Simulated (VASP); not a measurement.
# H (P6_3/mmc) in VASP: relaxation of cell and atoms with PBE

Aim: the relaxation of cell and atoms of H with PBE.

Everything below comes from runs of VASP 6.6.1. Logs are shortened: lines on timing, memory, paths and dates and some standing lists are left out, and cuts for length are marked.

## 1. The cell of the first run

It takes space group P6_3/mmc (No. 194, hexagonal). The conventional cell has a = 3.840 Å, b = 3.840 Å, c = 5.047 Å, α = 90.00°, β = 90.00°, γ = 120.00°. Within 1.0 Å of H (site symmetry 3m) lie 1 H at 0.74 Å.

## 2. Relaxation of cell and atoms, PBE

File INCAR:

```
SYSTEM = H
ALGO     = Normal         ! electronic algorithm
EDIFF    = 1E-7           ! SCF threshold, eV
EDIFFG   = -0.01          ! ionic threshold
ENCUT    = 1230           ! plane-wave cutoff, eV
GGA      = PE             ! functional
GGA_COMPAT= .False.      
IBRION   = 2              ! ionic algorithm
ISIF     = 3              ! what is computed and relaxed
ISMEAR   = 0              ! smearing method
LASPH    = .True.         ! aspherical terms in the spheres
LCHARG   = .False.        ! write CHGCAR
LREAL    = .False.        ! projectors in reciprocal space
LWAVE    = .False.        ! write WAVECAR
NELM     = 120            ! most SCF steps
NELMIN   = 4            
NSW      = 100            ! ionic steps
PREC     = Accurate       ! precision mode
SIGMA    = 0.02           ! smearing width, eV
```

File KPOINTS:

```
k-points
0
Gamma
  9 9 6
  0 0 0
```

File POSCAR:

```
H
1.0
    3.8401304226      0.0000000000      0.0000000000
   -1.9200652113      3.3256504998      0.0000000000
    0.0000000000      0.0000000000      5.0466615500
H
4
Direct
    0.3333333300      0.6666666700      0.1764958800
    0.6666666700      0.3333333300      0.6764958800
    0.6666666700      0.3333333300      0.8235041200
    0.3333333300      0.6666666700      0.3235041200
```

Potentials or basis: VASP PAW PBE potentials, release 64 (H_h).

Started as:

```sh
cat potpaw_PBE.64/H_h/POTCAR > POTCAR
mpirun -np 1 vasp_std > vasp.out
```

OUTCAR:

```text
SYSTEM = H
   EDIFF = 1E-7
   EDIFFG = -0.01
   ENCUT = 1230
   GGA = PE
   IBRION = 2
   ISIF = 3
   ISMEAR = 0
   LASPH = .True.
   LREAL = .False.
   NELM = 120
   NELMIN = 4
   NSW = 100
   PREC = Accurate

 ion  position               nearest neighbor table
   1  0.333  0.667  0.176-   4 0.74
   2  0.667  0.333  0.676-   3 0.74
   3  0.667  0.333  0.824-   2 0.74
   4  0.333  0.667  0.324-   1 0.74

  LATTYP: Found a hexagonal cell.
 ALAT       =     3.8401304226
 C/A-ratio  =     1.3141901432

  Lattice vectors:

 A1 = (   3.8401304226,   0.0000000000,   0.0000000000)
 A2 = (  -1.9200652113,   3.3256504998,   0.0000000000)
 A3 = (   0.0000000000,   0.0000000000,   5.0466615500)

Analysis of symmetry for initial positions (statically):
=====================================================================
 Subroutine PRICEL returns:
 Original cell was already a primitive cell.

 Routine SETGRP: Setting up the symmetry group for a
 hexagonal supercell.

 Subroutine GETGRP returns: Found 24 space group operations
 (whereof 12 operations were pure point group operations)
 out of a pool of 24 trial point group operations.

The static configuration has the point symmetry D_3d.
 The point group associated with its full space group is D_6h.

Analysis of symmetry for dynamics (positions and initial velocities):
=====================================================================
 Subroutine PRICEL returns:
 Original cell was already a primitive cell.

 Routine SETGRP: Setting up the symmetry group for a
 hexagonal supercell.

 Subroutine GETGRP returns: Found 24 space group operations
 (whereof 12 operations were pure point group operations)
 out of a pool of 24 trial point group operations.

The dynamic configuration has the point symmetry D_3d.
 The point group associated with its full space group is D_6h.

 Subroutine INISYM returns: Found 24 space group operations
 (whereof 12 operations are pure point group operations),
 and found     1 'primitive' translations

----------------------------------------------------------------------------------------

                                     Primitive cell

  volume of cell :      64.4506

  direct lattice vectors                    reciprocal lattice vectors
     3.840130423  0.000000000  0.000000000     0.260407822  0.150346526  0.000000000
    -1.920065211  3.325650500  0.000000000     0.000000000  0.300693052  0.000000000
     0.000000000  0.000000000  5.046661550     0.000000000  0.000000000  0.198150795

  length of vectors
     3.840130423  3.840130423  5.046661550     0.300693052  0.300693052  0.198150795

  position of ions in fractional coordinates (direct lattice)
     0.333333330  0.666666670  0.176495880
     0.666666670  0.333333330  0.676495880
     0.666666670  0.333333330  0.823504120
     0.333333330  0.666666670  0.323504120

  ion indices of the primitive-cell ions
   primitive index   ion index
                 1           1
                 2           2
                 3           3
                 4           4

----------------------------------------------------------------------------------------

 KPOINTS: k-points

Automatic generation of k-mesh.
 Grid dimensions read from file:
 generate k-points for:    9    9    6

 Generating k-lattice:

  Cartesian coordinates                     Fractional coordinates (reciprocal lattice)
     0.028934202  0.016705170  0.000000000     0.111111111  0.000000000  0.000000000
     0.000000000  0.033410339  0.000000000     0.000000000  0.111111111  0.000000000
     0.000000000  0.000000000  0.033025133     0.000000000  0.000000000  0.166666667

  Length of vectors
     0.033410339  0.033410339  0.033025133

  Shift w.r.t. Gamma in fractional coordinates (k-lattice)
     0.000000000  0.000000000  0.000000000

 Subroutine IBZKPT returns following result:
 ===========================================

 Found     48 irreducible k-points:

 Following reciprocal coordinates:
            Coordinates               Weight
  0.000000  0.000000  0.000000      1.000000
  0.111111 -0.000000  0.000000      6.000000
  0.222222 -0.000000  0.000000      6.000000
  0.333333 -0.000000  0.000000      6.000000
  0.444444 -0.000000  0.000000      6.000000
  0.111111  0.111111  0.000000      6.000000
[... 16 lines left out ...]
  0.333333  0.222222  0.166667     24.000000
  0.333333  0.333333  0.166667      4.000000
 [... further k-points ...]
   k-points           NKPTS =     48   k-points in BZ     NKDIM =     48   number of bands    NBANDS=      6
   number of dos      NEDOS =    301   number of ions     NIONS =      4
   total plane-waves  NPLWV = 138240
   dimension x,y,z NGX =    48 NGY =   48 NGZ =   60
   dimension x,y,z NGXF=    96 NGYF=   96 NGZF=  120
   ions per type =               4
   NGX,Y,Z   is equivalent  to a cutoff of  20.78, 20.78, 19.77 a.u.
   NGXF,Y,Z  is equivalent  to a cutoff of  41.56, 41.56, 39.53 a.u.
 SYSTEM =  H
   PREC   = accura    normal or accurate (medium, high low for compatibility)
   ISTART =      0    job   : 0-new  1-cont  2-samecut
   ICHARG =      2    charge: 1-file 2-atom 10-const
   ISPIN  =      1    spin polarized calculation?
   LNONCOLLINEAR =      F non collinear calculations
   LSORBIT =      F    spin-orbit coupling
   LASPH  =      T    aspherical Exc in radial PAW
   ENCUT  = 1230.0 eV  90.40 Ry    9.51 a.u.  10.98 10.98 14.43*2*pi/ulx,y,z
   NELM   =    120;   NELMIN=  4; NELMDL= -5     # of ELM steps
   EDIFF  = 0.1E-06   stopping-criterion for ELM
   LREAL  =      F    real-space projection
   EDIFFG = -.1E-01   stopping-criterion for IOM
   NSW    =    100    number of steps for IOM
   IBRION =      2    ionic relax: 0-MD 1-quasi-New 2-CG
   NFREE  =      1    steps in history (QN), initial steepest desc. (CG)
   ISIF   =      3    stress and relaxation
   ISYM   =      2    0-nonsym 1-usesym 2-fastsym
   POTIM  = 0.5000    time-step for ionic-motion
   TEBEG  =    0.0;   TEEND  =   0.0 temperature during run
   PSTRESS=    0.0 pullay stress
   NELECT =       4.0000    total number of electrons
   NUPDOWN=      -1.0000    fix difference up-down
   EMIN   =  10.00;   EMAX   =-10.00  energy-range for DOS
   EFERMI =   0.00;   METHOD = LEGACY
   ISMEAR =     0;   SIGMA  =   0.02  broadening in eV -4-tet -1-fermi 0-gaus
   EFERMI_NEDOS =   21; number of points for ismear=-14 and -15
   IALGO  =     38    algorithm
   IMIX   =      4    mixing-type and parameters
     AMIX     =   0.40;   BMIX     =  1.00
     AMIX_MAG =   1.60;   BMIX_MAG =  1.00
  volume/ion in A,a.u.               =      16.11       108.73
  Fermi-wavevector in a.u.,A,eV,Ry     =   0.648165  1.224855  5.716059  0.420119
  Thomas-Fermi vector in A             =   1.716710
   LORBIT       =      0    0 simple, 1 ext, 2 COOP (PROOUT), +10 PAW based schemes
   GGA     = PE    functional components
   LHFCALC =     F    Hartree Fock is set to
   AEXX    =    0.0000 exact exchange contribution
   IVDW    =     0    specifies the selected vdW correction
   LEPSILON=     F    determine dielectric tensor
   LRPA    =     F    only Hartree local field effects (RPA)
 conjugate gradient relaxation of ions
 non-spin polarized calculation
 Gauss-broadening in eV      SIGMA  =   0.02
  energy-cutoff  :     1230.00
  volume of cell :       64.45
 maximum number of plane-waves:      6337
 NGX is ok and might be reduce to    48

--------------------------------------- Ionic step        1  -------------------------------------------

 number of electron       4.0000000 magnetization

 Free energy of the ion-electron system (eV)
  ---------------------------------------------------
  ext. energy  EPLUGINS =         0.00000000
  ---------------------------------------------------
  free energy    TOTEN  =       -13.57421353 eV

  energy without entropy =      -13.57421353  energy(sigma->0) =      -13.57421353

------------------------ aborting loop because EDIFF is reached ----------------------------------------

  FORCE on cell =-STRESS in cart. coord.  units (eV):
  Direction    XX          YY          ZZ          XY          YZ          ZX
  --------------------------------------------------------------------------------------
  -------------------------------------------------------------------------------------
  Total        0.0089050      0.0089050      0.4679380      0.0000000      0.0000000     -0.0000000
  in kB        0.2213691      0.2213691     11.6324757      0.0000000      0.0000000     -0.0000000
  external PRESSURE =       4.0250713 kB  Pullay stress =       0.0000000 kB
[... 61 lines left out ...]
  energy  without entropy=      -13.5560065676  energy(sigma->0) =      -13.55600657

--------------------------------------- Ionic step        3  -------------------------------------------

 number of electron       4.0000000 magnetization

 Free energy of the ion-electron system (eV)
  ---------------------------------------------------
  ext. energy  EPLUGINS =         0.00000000
  ---------------------------------------------------
  free energy    TOTEN  =       -13.57689272 eV

  energy without entropy =      -13.57689272  energy(sigma->0) =      -13.57689272

 E-fermi :  -8.7665     XC(G=0):  -4.5746

 val. band max:       -8.8808966058   @ k =   0.0000   0.0000   0.0000
 cond. band min:       0.4090534642   @ k =   0.0000   0.0000   0.0000
 fundamental gap:      9.2899500699
 Fermi energy:        -8.7664703748

 k-point     1 :       0.0000    0.0000    0.0000
  band No.  band energies     occupation
      1     -10.2924      2.00000
      2      -8.8809      2.00000
      3       0.4091      0.00000
      4       3.0745      0.00000
      5       6.1344      0.00000
      6       7.6012      0.00000

 k-point     2 :       0.1111   -0.0000    0.0000
  band No.  band energies     occupation
      1     -10.2280      2.00000
      2      -8.8859      2.00000
      3       0.5527      0.00000
      4       2.8823      0.00000
      5       5.5127      0.00000
      6       7.3094      0.00000
[... 190 lines left out ...]
 k-point    24 :       0.3333    0.3333    0.1667
  band No.  band energies     occupation
      1      -9.2769      2.00000
      2      -9.2769      2.00000
      3       1.7864      0.00000
      4       2.3955      0.00000
      5       2.3955      0.00000
      6       5.1112      0.00000

 [... further k-points ...]

------------------------ aborting loop because EDIFF is reached ----------------------------------------

  FORCE on cell =-STRESS in cart. coord.  units (eV):
  Direction    XX          YY          ZZ          XY          YZ          ZX
  --------------------------------------------------------------------------------------
  -------------------------------------------------------------------------------------
  Total        0.0096873      0.0096873      0.0043129      0.0000000      0.0000000      0.0000000
  in kB        0.2404535      0.2404535      0.1070540      0.0000000      0.0000000      0.0000000
  external PRESSURE =       0.1959870 kB  Pullay stress =       0.0000000 kB
[... 19 lines left out ...]
  FREE ENERGIE OF THE ION-ELECTRON SYSTEM (eV)
  ---------------------------------------------------
  free  energy   TOTEN  =       -13.5768927168 eV

  energy  without entropy=      -13.5768927168  energy(sigma->0) =      -13.57689272

 reached required accuracy - stopping structural energy minimisation
```

It took 74 s on 1 thread of Intel Xeon 6975P-C (Granite Rapids), shared host; peak memory 0.37 GiB.

Results:

```
Free energy                           : -13.5769 eV
Relaxed volume                        : 16.14 Å³/atom
Relaxed cell                          : a = 3.840 Å, b = 3.840 Å, c = 5.054 Å, α = 90.00°, β = 90.00°, γ = 120.00°
Space group after relaxing (to 0.1 Å) : P6_3/mmc (No. 194)
Energy gained by relaxing             : 0.7 meV/atom
Ionic steps                           : 3
Pressure after relaxing               : 0.0 GPa
Largest force after relaxing          : 0.004 eV/Å
Band gap on the k mesh                : 9.29 eV
```

Forces on the atoms (eV/Å):
```
H    0.000  0.000  0.004
H    0.000  0.000  0.004
H    0.000  0.000 -0.004
H    0.000  0.000 -0.004
```

The path:
```
step  energy change (eV)  largest force (eV/Å)  pressure (GPa)  volume (Å³)
   1              0.0000                0.3081            0.40        64.45
   2              0.0182                0.8036           -1.00        64.83
   3             -0.0027                0.0044            0.02        64.55
```

Final structure:
```yaml
crystal:
  lattice:
    - [3.84024, 0.00000, 0.00000]
    - [-1.92012, 3.32574, 0.00000]
    - [0.00000, 0.00000, 5.05398]
  atoms:
    - { symbol: H, position: [0.33333, 0.66667, 0.17573] }
    - { symbol: H, position: [0.66667, 0.33333, 0.67573] }
    - { symbol: H, position: [0.66667, 0.33333, 0.82427] }
    - { symbol: H, position: [0.33333, 0.66667, 0.32427] }
```

Caveat: this functional lacks dispersion, which holds the molecules together, so the pressure and a relaxed volume are unreliable. A k mesh can miss the band edges.
